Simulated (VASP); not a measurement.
# Sn (Fd-3m) in VASP: notebook

Runs on Sn. Level: r2SCAN. Tasks: relaxation of cell and atoms, single point.

Program: VASP 6.6.1. These are calculated values, not measurements. Logs are shortened: lines on timing, memory, paths and dates and some standing lists are left out, and cuts for length are marked.

### 1 The cell of the first run

The structure is cubic, space group Fd-3m (No. 227). Conventional cell: a = 6.213 Å, b = 6.213 Å, c = 6.213 Å, α = 90.00°, β = 90.00°, γ = 90.00°. Sn (site symmetry -43m) has 4 Sn at 2.69 Å within 3.5 Å.

This isn't the form of Sn at room conditions, which is tetragonal (white tin).

### 2 Relaxation of cell and atoms, r2SCAN, target pressure 10 GPa, at which the enthalpy is minimised

File POSCAR:

```
Sn
1.0
    0.0000000000      3.1066574798      3.1066574798
    3.1066574798      0.0000000000      3.1066574798
    3.1066574798      3.1066574798      0.0000000000
Sn
2
Direct
    0.0000000000      0.0000000000      0.0000000000
    0.2500000000      0.2500000000      0.2500000000
```

File INCAR.step1:

```
SYSTEM = Sn
PREC     = Accurate       ! precision mode
ENCUT    = 600            ! plane-wave cutoff, eV
ISMEAR   = 0              ! smearing method
SIGMA    = 0.1            ! smearing width, eV
LREAL    = .False.        ! projectors in reciprocal space
LASPH    = .True.         ! aspherical terms in the spheres
NELM     = 80             ! most SCF steps
GGA      = PE             ! functional
ALGO     = Normal         ! electronic algorithm
EDIFF    = 1E-4           ! SCF threshold, eV
LWAVE    = .True.         ! write WAVECAR
LCHARG   = .False.        ! write CHGCAR
```

File INCAR.step2:

```
SYSTEM = Sn
PREC     = Accurate       ! precision mode
ENCUT    = 600            ! plane-wave cutoff, eV
EDIFF    = 1E-7           ! SCF threshold, eV
ISMEAR   = 0              ! smearing method
SIGMA    = 0.1            ! smearing width, eV
LREAL    = .False.        ! projectors in reciprocal space
LASPH    = .True.         ! aspherical terms in the spheres
NELM     = 80             ! most SCF steps
ALGO     = Normal         ! electronic algorithm
ISIF     = 3              ! what is computed and relaxed
LWAVE    = .False.        ! write WAVECAR
LCHARG   = .False.        ! write CHGCAR
METAGGA  = R2SCAN         ! meta-GGA
LMIXTAU  = .True.       
IBRION   = 2              ! ionic algorithm
NSW      = 70             ! ionic steps
EDIFFG   = -0.008         ! ionic threshold
PSTRESS  = 100.0        
ISTART   = 1
```

File KPOINTS:

```
regular mesh
0
Gamma
  12 12 12
  0 0 0
```

Potentials or basis: VASP PAW PBE potentials, release 64 (Sn_d).

Run with:

```sh
$ cat potpaw_PBE.64/Sn_d/POTCAR > POTCAR
$ cp INCAR.step1 INCAR
$ mpirun -np 1 vasp_std > vasp.out
$ cp INCAR.step2 INCAR
$ mpirun -np 1 vasp_std > vasp.out
```

OUTCAR:

```text
SYSTEM = Sn
   PREC = Accurate
   ENCUT = 600
   EDIFF = 1E-7
   ISMEAR = 0
   LREAL = .False.
   LASPH = .True.
   NELM = 80
   ISIF = 3
   METAGGA = R2SCAN
   IBRION = 2
   NSW = 70
   EDIFFG = -0.008
   PSTRESS = 100.0
   ISTART = 1

 ion  position               nearest neighbor table
   1  0.000  0.000  0.000-   2 2.69   2 2.69   2 2.69   2 2.69
   2  0.250  0.250  0.250-   1 2.69   1 2.69   1 2.69   1 2.69

  LATTYP: Found a face centered cubic cell.
 ALAT       =     6.2133149596

  Lattice vectors:

 A1 = (   0.0000000000,   3.1066574798,   3.1066574798)
 A2 = (   3.1066574798,   0.0000000000,   3.1066574798)
 A3 = (   3.1066574798,   3.1066574798,   0.0000000000)

Analysis of symmetry for initial positions (statically):
=====================================================================
 Subroutine PRICEL returns:
 Original cell was already a primitive cell.

 Routine SETGRP: Setting up the symmetry group for a
 face centered cubic supercell.

 Subroutine GETGRP returns: Found 48 space group operations
 (whereof 24 operations were pure point group operations)
 out of a pool of 48 trial point group operations.

The static configuration has the point symmetry T_d .
 The point group associated with its full space group is O_h .

Analysis of symmetry for dynamics (positions and initial velocities):
=====================================================================
 Subroutine PRICEL returns:
 Original cell was already a primitive cell.

 Routine SETGRP: Setting up the symmetry group for a
 face centered cubic supercell.

 Subroutine GETGRP returns: Found 48 space group operations
 (whereof 24 operations were pure point group operations)
 out of a pool of 48 trial point group operations.

The dynamic configuration has the point symmetry T_d .
 The point group associated with its full space group is O_h .

 Subroutine INISYM returns: Found 48 space group operations
 (whereof 24 operations are pure point group operations),
 and found     1 'primitive' translations

----------------------------------------------------------------------------------------

                                     Primitive cell

  volume of cell :      59.9667

  direct lattice vectors                    reciprocal lattice vectors
     0.000000000  3.106657480  3.106657480    -0.160944682  0.160944682  0.160944682
     3.106657480  0.000000000  3.106657480     0.160944682 -0.160944682  0.160944682
     3.106657480  3.106657480  0.000000000     0.160944682  0.160944682 -0.160944682

  length of vectors
     4.393477142  4.393477142  4.393477142     0.278764366  0.278764366  0.278764366

  position of ions in fractional coordinates (direct lattice)
     0.000000000  0.000000000  0.000000000
     0.250000000  0.250000000  0.250000000

  ion indices of the primitive-cell ions
   primitive index   ion index
                 1           1
                 2           2

----------------------------------------------------------------------------------------

 KPOINTS: regular mesh

Automatic generation of k-mesh.
 Grid dimensions read from file:
 generate k-points for:   12   12   12

 Generating k-lattice:

  Cartesian coordinates                     Fractional coordinates (reciprocal lattice)
    -0.013412057  0.013412057  0.013412057     0.083333333  0.000000000  0.000000000
     0.013412057 -0.013412057  0.013412057     0.000000000  0.083333333  0.000000000
     0.013412057  0.013412057 -0.013412057     0.000000000  0.000000000  0.083333333

  Length of vectors
     0.023230364  0.023230364  0.023230364

  Shift w.r.t. Gamma in fractional coordinates (k-lattice)
     0.000000000  0.000000000  0.000000000

 Subroutine IBZKPT returns following result:
 ===========================================

 Found     72 irreducible k-points:

 Following reciprocal coordinates:
            Coordinates               Weight
  0.000000  0.000000  0.000000      1.000000
  0.083333  0.000000  0.000000      8.000000
  0.166667  0.000000  0.000000      8.000000
  0.250000  0.000000  0.000000      8.000000
  0.333333  0.000000  0.000000      8.000000
  0.416667  0.000000  0.000000      8.000000
[... 16 lines left out ...]
  0.500000  0.166667  0.000000     24.000000
 -0.416667  0.166667  0.000000     24.000000
 [... further k-points ...]
   k-points           NKPTS =     72   k-points in BZ     NKDIM =     72   number of bands    NBANDS=     18
   number of dos      NEDOS =    301   number of ions     NIONS =      2
   total plane-waves  NPLWV =  46656
   dimension x,y,z NGX =    36 NGY =   36 NGZ =   36
   dimension x,y,z NGXF=    72 NGYF=   72 NGZF=   72
   ions per type =               2
   NGX,Y,Z   is equivalent  to a cutoff of  13.62, 13.62, 13.62 a.u.
   NGXF,Y,Z  is equivalent  to a cutoff of  27.24, 27.24, 27.24 a.u.
 SYSTEM =  Sn
   PREC   = accura    normal or accurate (medium, high low for compatibility)
   ISTART =      1    job   : 0-new  1-cont  2-samecut
   ICHARG =      0    charge: 1-file 2-atom 10-const
   ISPIN  =      1    spin polarized calculation?
   LNONCOLLINEAR =      F non collinear calculations
   LSORBIT =      F    spin-orbit coupling
   LASPH  =      T    aspherical Exc in radial PAW
   ENCUT  =  600.0 eV  44.10 Ry    6.64 a.u.   8.77  8.77  8.77*2*pi/ulx,y,z
   NELM   =     80;   NELMIN=  2; NELMDL=  0     # of ELM steps
   EDIFF  = 0.1E-06   stopping-criterion for ELM
   LREAL  =      F    real-space projection
   EDIFFG = -.8E-02   stopping-criterion for IOM
   NSW    =     70    number of steps for IOM
   IBRION =      2    ionic relax: 0-MD 1-quasi-New 2-CG
   NFREE  =      1    steps in history (QN), initial steepest desc. (CG)
   ISIF   =      3    stress and relaxation
   ISYM   =      2    0-nonsym 1-usesym 2-fastsym
   POTIM  = 0.5000    time-step for ionic-motion
   TEBEG  =    0.0;   TEEND  =   0.0 temperature during run
   PSTRESS=  100.0 pullay stress
   NELECT =      28.0000    total number of electrons
   NUPDOWN=      -1.0000    fix difference up-down
   EMIN   =  10.00;   EMAX   =-10.00  energy-range for DOS
   EFERMI =   0.00;   METHOD = LEGACY
   ISMEAR =     0;   SIGMA  =   0.10  broadening in eV -4-tet -1-fermi 0-gaus
   EFERMI_NEDOS =   21; number of points for ismear=-14 and -15
   IALGO  =     38    algorithm
   IMIX   =      4    mixing-type and parameters
     AMIX     =   0.40;   BMIX     =  1.00
     AMIX_MAG =   1.60;   BMIX_MAG =  1.00
  volume/ion in A,a.u.               =      29.98       202.34
  Fermi-wavevector in a.u.,A,eV,Ry     =   1.270060  2.400065 21.946900  1.613052
  Thomas-Fermi vector in A             =   2.403067
   LORBIT       =      0    0 simple, 1 ext, 2 COOP (PROOUT), +10 PAW based schemes
   METAGGA = R2SCAN    functional components
   LHFCALC =     F    Hartree Fock is set to
   AEXX    =    0.0000 exact exchange contribution
   IVDW    =     0    specifies the selected vdW correction
   LEPSILON=     F    determine dielectric tensor
   LRPA    =     F    only Hartree local field effects (RPA)
 conjugate gradient relaxation of ions
 non-spin polarized calculation
 Gauss-broadening in eV      SIGMA  =   0.10
  energy-cutoff  :      600.00
  volume of cell :       59.97
 maximum number of plane-waves:      2014
   NGX = 17   NGY = 17   NGZ = 17

--------------------------------------- Ionic step        1  -------------------------------------------

 number of electron      27.9999995 magnetization

 Free energy of the ion-electron system (eV)
  ---------------------------------------------------
  ext. energy  EPLUGINS =         0.00000000
  ---------------------------------------------------
  free energy    TOTEN  =       -49.18875736 eV

  energy without entropy =      -49.18875579  energy(sigma->0) =      -49.18875657

------------------------ aborting loop because EDIFF is reached ----------------------------------------

  FORCE on cell =-STRESS in cart. coord.  units (eV):
  Direction    XX          YY          ZZ          XY          YZ          ZX
  --------------------------------------------------------------------------------------
  -------------------------------------------------------------------------------------
  Total        3.9899578      3.9899578      3.9899578      0.0000000      0.0000000      0.0000000
  in kB      106.6028375    106.6028375    106.6028375      0.0000000      0.0000000      0.0000000
  external PRESSURE =       6.6028375 kB  Pullay stress =     100.0000000 kB

 VOLUME and BASIS-vectors are now :
 -----------------------------------------------------------------------------
  energy-cutoff  :      600.00
  volume of cell :       59.97
      direct lattice vectors                 reciprocal lattice vectors
     0.000000000  3.106657480  3.106657480    -0.160944682  0.160944682  0.160944682
     3.106657480  0.000000000  3.106657480     0.160944682 -0.160944682  0.160944682
     3.106657480  3.106657480  0.000000000     0.160944682  0.160944682 -0.160944682
[... 46 lines left out ...]
  FREE ENERGIE OF THE ION-ELECTRON SYSTEM (eV)
  ---------------------------------------------------
  free  energy   TOTEN  =       -49.2552180381 eV

  energy  without entropy=      -49.2552138312  energy(sigma->0) =      -49.25521593

  enthalpy is  TOTEN    =       -45.4450583104 eV   P V=        3.8101597277

--------------------------------------- Ionic step        3  -------------------------------------------

 number of electron      27.9999993 magnetization

 Free energy of the ion-electron system (eV)
  ---------------------------------------------------
  ext. energy  EPLUGINS =         0.00000000
  ---------------------------------------------------
  free energy    TOTEN  =       -49.21743312 eV

  energy without entropy =      -49.21743073  energy(sigma->0) =      -49.21743193

 E-fermi :   7.2201     XC(G=0): -10.1936

 val. band max:        7.0094341642   @ k =   0.0000   0.0000   0.0000
 cond. band min:       7.4406014689   @ k =   0.5000   0.0000   0.0000
 fundamental gap:      0.4311673047
 Fermi energy:         7.2201339133

 k-point     1 :       0.0000    0.0000    0.0000
  band No.  band energies     occupation
      1     -15.7199      2.00000
      2     -15.7199      2.00000
      3     -15.7199      2.00000
      4     -15.6339      2.00000
      5     -15.6339      2.00000
      6     -15.1881      2.00000
[... 10 lines left out ...]
     17       9.2099      0.00000
     18       9.2099      0.00000
[... 463 lines left out ...]
 k-point    24 :      -0.4167    0.1667    0.0000
  band No.  band energies     occupation
      1     -15.8071      2.00000
      2     -15.7841      2.00000
      3     -15.6370      2.00000
      4     -15.5188      2.00000
      5     -15.5024      2.00000
      6     -15.3119      2.00000
[... 10 lines left out ...]
     17      11.2813      0.00000
     18      13.7430      0.00000

 [... further k-points ...]

------------------------ aborting loop because EDIFF is reached ----------------------------------------

  FORCE on cell =-STRESS in cart. coord.  units (eV):
  Direction    XX          YY          ZZ          XY          YZ          ZX
  --------------------------------------------------------------------------------------
  -------------------------------------------------------------------------------------
  Total        3.7682833      3.7682833      3.7682833     -0.0000000      0.0000000      0.0000000
  in kB       99.9387409     99.9387409     99.9387409     -0.0000000      0.0000000      0.0000000
  external PRESSURE =      -0.0612591 kB  Pullay stress =     100.0000000 kB

 VOLUME and BASIS-vectors are now :
 -----------------------------------------------------------------------------
  energy-cutoff  :      600.00
  volume of cell :       60.41
      direct lattice vectors                 reciprocal lattice vectors
    -0.000000000  3.114321331  3.114321331    -0.160548623  0.160548623  0.160548623
     3.114321331  0.000000000  3.114321331     0.160548623 -0.160548623  0.160548623
     3.114321331  3.114321331 -0.000000000     0.160548623  0.160548623 -0.160548623

 POSITION                                       TOTAL-FORCE (eV/Angst)
 -----------------------------------------------------------------------------------
      0.00000      0.00000      0.00000         0.000000      0.000000     -0.000000
      1.55716      1.55716      1.55716        -0.000000     -0.000000      0.000000
 -----------------------------------------------------------------------------------
    total drift:                                0.000000      0.000000      0.000000

  FREE ENERGIE OF THE ION-ELECTRON SYSTEM (eV)
  ---------------------------------------------------
  free  energy   TOTEN  =       -49.2174331241 eV

  energy  without entropy=      -49.2174307323  energy(sigma->0) =      -49.21743193

  enthalpy is  TOTEN    =       -45.4468399717 eV   P V=        3.7705931523

 reached required accuracy - stopping structural energy minimisation
```

It used 510 s of CPU time on 1 thread of Intel Xeon 8259CL (shared host).

Results:

```
Free energy                                                : -49.2174 eV
Relaxed volume                                             : 30.21 Å³/atom
Relaxed cell                                               : a = 4.404 Å, b = 4.404 Å, c = 4.404 Å, α = 60.00°, β = 60.00°, γ = 60.00°
Space group after relaxing (to 0.1 Å)                      : Fd-3m (No. 227)
Energy change on relaxing (the run minimises the enthalpy) : -14.3 meV/atom
Ionic steps                                                : 3
Pressure after relaxing                                    : 10.0 GPa
Band gap on the k mesh                                     : 0.43 eV (least direct gap 0.58 eV)
```

The path:
```
step  energy change (eV)  largest force (eV/Å)  pressure (GPa)  volume (Å³)
   1              0.0000                0.0000           10.66        59.97
   2             -0.0665                0.0000            9.11        61.05
   3             -0.0287                0.0000            9.99        60.41
```

Final structure:
```yaml
crystal:
  lattice:
    - [0.00000, 3.11432, 3.11432]
    - [3.11432, 0.00000, 3.11432]
    - [3.11432, 3.11432, 0.00000]
  atoms:
    - { symbol: Sn, position: [0.00000, 0.00000, 0.00000] }
    - { symbol: Sn, position: [0.25000, 0.25000, 0.25000] }
```

Caveat: the cell is relaxed towards a set pressure, so the run minimises the enthalpy, not the energy; the PAW data sets were made with another functional, which shifts forces and pressure a little; spin-orbit coupling is left out, which moves the levels of the heavy elements. A k mesh can miss the band edges.

### 3 Single point, r2SCAN (equal strain along all axes, cell held: -3.0 %)

File POSCAR:

```
Sn
1.0
    3.1837979378      3.1837979378      0.0000000000
   -3.1837979378      3.1837979378      0.0000000000
    0.0000000000      0.0000000000      6.3675958756
Sn
4
Direct
    0.0000000000      0.0000000000      0.5000000000
    0.0000000000      0.5000000000      0.2500000000
    0.5000000000      0.5000000000      0.0000000000
    0.5000000000      0.0000000000      0.7500000000
```

File INCAR.step1:

```
SYSTEM = Sn
  PREC = Accurate
  ENCUT = 520
  ISMEAR = 0
  SIGMA = 0.1
  LREAL = .FALSE.
  LASPH = .TRUE.
  NELM = 100
  NBANDS = 36
  GGA = PE
  ALGO = Normal
  EDIFF = 1E-4
  LWAVE = .TRUE.
  LCHARG = .FALSE.
```

File INCAR.step2:

```
SYSTEM = Sn
  PREC = Accurate
  ENCUT = 520
  EDIFF = 1E-6
  ISMEAR = 0
  SIGMA = 0.1
  LREAL = .FALSE.
  LASPH = .TRUE.
  NELM = 100
  ALGO = Normal
  ISIF = 2
  LWAVE = .FALSE.
  LCHARG = .FALSE.
  METAGGA = R2SCAN
  LMIXTAU = .TRUE.
  NBANDS = 36
  ISTART = 1
```

File KPOINTS:

```
Automatic mesh
0
G
  12 12 8
  0 0 0
```

Potentials or basis: VASP PAW PBE potentials, release 64 (Sn_d).

Run with:

```sh
$ cat potpaw_PBE.64/Sn_d/POTCAR > POTCAR
$ cp INCAR.step1 INCAR
$ mpirun -np 1 vasp_std > vasp.out
$ cp INCAR.step2 INCAR
$ mpirun -np 1 vasp_std > vasp.out
```

Wall time 39 min (1 thread of Oxide Virtual Turin-like, shared host); peak memory 0.54 GiB.

The run converged. Its results:

| Item | Value |
| --- | --- |
| Free energy | -98.8126 eV |
| Pressure | 4.9 GPa |

Levels at points of the mesh, in eV from the Fermi level:
| k point | band 25 | band 26 | band 27 | band 28 | band 29 | band 30 | band 31 | band 32 |
| --- | --- | --- | --- | --- | --- | --- | --- | --- |
| (0.00, 0.00, 0.00) | -2.96 | -0.08 | -0.08 | -0.08 | -0.01 | 0.77 | 0.77 | 2.14 |
| (0.50, 0.00, 0.00) | -3.55 | -3.55 | -1.53 | -1.53 | 1.72 | 1.72 | 4.13 | 4.13 |
| (0.50, 0.50, 0.00) | -2.96 | -2.96 | -2.96 | -2.96 | 0.77 | 0.77 | 0.77 | 0.77 |
| (0.00, 0.00, 0.50) | -1.99 | -1.99 | -1.99 | -1.99 | 0.91 | 0.91 | 2.40 | 2.40 |
| (0.50, 0.00, 0.50) | -1.45 | -1.45 | -1.45 | -1.45 | 0.19 | 0.19 | 3.30 | 3.30 |
| (0.50, 0.50, 0.50) | -3.60 | -3.60 | -3.60 | -3.60 | 3.75 | 3.75 | 3.75 | 3.75 |

Caveat: the cell differs from its parent crystal (equal strain along all axes, cell held: -3.0 %); the cell stands under pressure; the PAW data sets were made with another functional, which shifts forces and pressure a little; spin-orbit coupling is left out, which moves the levels of the heavy elements.
